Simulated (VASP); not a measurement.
# IrS (Fm-3m) in VASP: notebook, part 2 of 2

VASP 6.6.1. The steps go on from the part before.

### 4 Single point, PBEsol

This run uses another cell than the first one, of 13.43 Å³/atom.

File INCAR:

```
SYSTEM = IrS
PREC     = Accurate       ! precision mode
ENCUT    = 500            ! plane-wave cutoff, eV
EDIFF    = 1E-6           ! SCF threshold, eV
ISMEAR   = -1             ! smearing method
SIGMA    = 0.05           ! smearing width, eV
LREAL    = .FALSE.        ! projectors in reciprocal space
LASPH    = .TRUE.         ! aspherical terms in the spheres
NELM     = 120            ! most SCF steps
ALGO     = Normal         ! electronic algorithm
ISIF     = 2              ! what is computed and relaxed
LWAVE    = .FALSE.        ! write WAVECAR
LCHARG   = .FALSE.        ! write CHGCAR
GGA      = PS             ! functional
NBANDS   = 14             ! bands
GGA_COMPAT= .FALSE.
```

File KPOINTS:

```
Automatic mesh
0
G
  9 9 9
  0 0 0
```

File POSCAR:

```
IrS
1.0
    0.0000000000      2.3770697734      2.3770697734
    2.3770697734      0.0000000000      2.3770697734
    2.3770697734      2.3770697734      0.0000000000
Ir S
1 1
Direct
    0.0000000000      0.0000000000      0.0000000000
    0.5000000000      0.5000000000      0.5000000000
```

Potentials or basis: VASP PAW PBE potentials, release 64 (Ir, S).

Launch:

```
$ cat potpaw_PBE.64/Ir/POTCAR potpaw_PBE.64/S/POTCAR > POTCAR
$ mpirun -np 1 vasp_std > vasp.out
```

OUTCAR:

```text
SYSTEM = IrS
   PREC = Accurate
   ENCUT = 500
   EDIFF = 1E-6
   ISMEAR = -1
   LREAL = .FALSE.
   LASPH = .TRUE.
   NELM = 120
   ISIF = 2
   GGA = PS

 ion  position               nearest neighbor table
   1  0.000  0.000  0.000-   2 2.38   2 2.38   2 2.38   2 2.38   2 2.38   2 2.38
   2  0.500  0.500  0.500-   1 2.38   1 2.38   1 2.38   1 2.38   1 2.38   1 2.38

  LATTYP: Found a face centered cubic cell.
 ALAT       =     4.7541395468

  Lattice vectors:

 A1 = (   0.0000000000,   2.3770697734,   2.3770697734)
 A2 = (   2.3770697734,   0.0000000000,   2.3770697734)
 A3 = (   2.3770697734,   2.3770697734,   0.0000000000)

Analysis of symmetry for initial positions (statically):
=====================================================================
 Subroutine PRICEL returns:
 Original cell was already a primitive cell.

 Routine SETGRP: Setting up the symmetry group for a
 face centered cubic supercell.

 Subroutine GETGRP returns: Found 48 space group operations
 (whereof 48 operations were pure point group operations)
 out of a pool of 48 trial point group operations.

The static configuration has the point symmetry O_h .

Analysis of symmetry for dynamics (positions and initial velocities):
[... 165 lines left out ...]

 k-point     1 :       0.0000    0.0000    0.0000
  band No.  band energies     occupation
      1      -6.7335      2.00000
      2       6.8414      2.00000
      3       6.8414      2.00000
      4       6.8414      2.00000
      5       6.9915      2.00000
      6       6.9915      2.00000
      7       8.0732      2.00000
      8       8.0732      2.00000
      9       8.0732      2.00000
     10      14.2099      0.00000
     11      20.5190      0.00000
     12      23.7804      0.00000
     13      23.7804      0.00000
     14      23.7804      0.00000
[... 377 lines left out ...]
      1      -4.8008      2.00000
      2       2.9966      2.00000
      3       5.1127      2.00000
      4       6.1620      2.00000
      5       6.1620      2.00000
      6       7.9518      2.00000
      7       9.8882      2.00000
      8       9.8882      2.00000
      9      10.8221      0.02109
     10      12.6104      0.00000
     11      21.5137      0.00000
     12      22.9132      0.00000
     13      24.1549      0.00000
     14      24.1549      0.00000

 [... further k-points ...]
[... 5 lines left out ...]
  --------------------------------------------------------------------------------------
  -------------------------------------------------------------------------------------
  Total        3.6301820      3.6301820      3.6301820      0.0000000      0.0000000      0.0000000
  in kB      216.5126086    216.5126086    216.5126086      0.0000000      0.0000000      0.0000000
  external PRESSURE =     216.5126086 kB  Pullay stress =       0.0000000 kB

 VOLUME and BASIS-vectors are now :
 -----------------------------------------------------------------------------
  energy-cutoff  :      500.00
  volume of cell :       26.86
      direct lattice vectors                 reciprocal lattice vectors
     0.000000000  2.377069773  2.377069773    -0.210343005  0.210343005  0.210343005
     2.377069773  0.000000000  2.377069773     0.210343005 -0.210343005  0.210343005
     2.377069773  2.377069773  0.000000000     0.210343005  0.210343005 -0.210343005

 POSITION                                       TOTAL-FORCE (eV/Angst)
 -----------------------------------------------------------------------------------
      0.00000      0.00000      0.00000        -0.000000     -0.000000     -0.000000
      2.37707      2.37707      2.37707         0.000000      0.000000      0.000000
 -----------------------------------------------------------------------------------
    total drift:                                0.000000      0.000000      0.000000

  FREE ENERGIE OF THE ION-ELECTRON SYSTEM (eV)
  ---------------------------------------------------
  free  energy   TOTEN  =       -13.3470911023 eV

  energy  without entropy=      -13.3395416258  energy(sigma->0) =      -13.34331636
```

OSZICAR:

```text
N       E                     dE             d eps       ncg     rms          rms(c)
DAV:   1     0.973950714964E+02    0.97395E+02   -0.64654E+03   996   0.945E+02
DAV:   2    -0.886987751255E+01   -0.10626E+03   -0.92406E+02  1004   0.248E+02
DAV:   3    -0.135863057407E+02   -0.47164E+01   -0.46197E+01  1328   0.575E+01
DAV:   4    -0.136564266684E+02   -0.70121E-01   -0.70079E-01  1076   0.725E+00
DAV:   5    -0.136579555680E+02   -0.15289E-02   -0.15288E-02  1298   0.107E+00    0.215E+01
DAV:   6    -0.133793581804E+02    0.27860E+00   -0.63098E-01  1290   0.105E+01    0.114E+01
DAV:   7    -0.133523633692E+02    0.26995E-01   -0.39937E-02  1230   0.250E+00    0.443E+00
DAV:   8    -0.133472254938E+02    0.51379E-02   -0.94541E-03  1244   0.979E-01    0.456E-01
DAV:   9    -0.133470998631E+02    0.12563E-03   -0.85453E-04  1164   0.211E-01    0.162E-01
DAV:  10    -0.133471001972E+02   -0.33410E-06   -0.12298E-04  1292   0.142E-01    0.325E-02
DAV:  11    -0.133470918944E+02    0.83028E-05   -0.15099E-05  1166   0.360E-02    0.101E-02
DAV:  12    -0.133470911023E+02    0.79211E-06   -0.11997E-06   628   0.977E-03
   1 F= -.13347091E+02 E0= -.13343316E+02  d E =-.754948E-02
```

stdout:

```text
POSCAR found type information on POSCAR IrS
 POSCAR found :  2 types and       2 ions
 scaLAPACK will be used
 -----------------------------------------------------------------------------
|                                                                             |
|                                                                             |
|     You enforced a specific xc type in the INCAR file but a different       |
|     I HOPE YOU KNOW WHAT YOU ARE DOING!                                     |
|                                                                             |
 -----------------------------------------------------------------------------

 LDA part: xc-table for (Slater+PW92), standard interpolation
 POSCAR, INCAR and KPOINTS ok, starting setup
 FFT: planning ... GRIDC
 FFT: planning ... GRID_SOFT
 FFT: planning ... GRID
 WAVECAR not read
 entering main loop
```

Wall time 9.5 s (1 thread of AMD EPYC 9R45 (Zen 5), shared host); peak memory 0.14 GiB.

Results:

| Item | Value |
| --- | --- |
| Free energy | -13.3471 eV |
| Pressure | 21.7 GPa |
| Band gap on the k mesh | zero (an odd number of electrons rules out a gap without spin polarisation) |

Levels at points of the mesh, in eV from the Fermi level:
```tsv
k point	band 5	band 6	band 7	band 8	band 9	band 10	band 11	band 12
(0.00, 0.00, 0.00)	-3.60	-3.60	-2.52	-2.52	-2.52	3.61	9.92	13.19
```

Caveat: the cell stands under pressure; the PAW data sets were made with another functional, which shifts forces and pressure a little; spin-orbit coupling is left out, which moves the levels of the heavy elements.

### 5 Overview

```csv
cell,gap on the mesh (eV),pressure (GPa)
"a = 3.328 Å, angles 60.0°, 2 atoms",none,32.0
"a = 3.401 Å, angles 60.0°, 2 atoms",none,11.4
"a = 3.362 Å, angles 60.0°, 2 atoms",none,21.7
```

Alike in all rows: task single point; level PBEsol; potentials or basis VASP PAW PBE potentials, release 64 (Ir, S); no spin polarisation; k mesh 9 × 9 × 9; cutoff (eV) 500; smearing fermi-dirac 0.05 eV.

Caveats: the cell stands under pressure; the PAW data sets were made with another functional, which shifts forces and pressure a little; spin-orbit coupling is left out, which moves the levels of the heavy elements.

Total energies depend on the potentials used, so only differences within one code and one set of settings carry meaning.
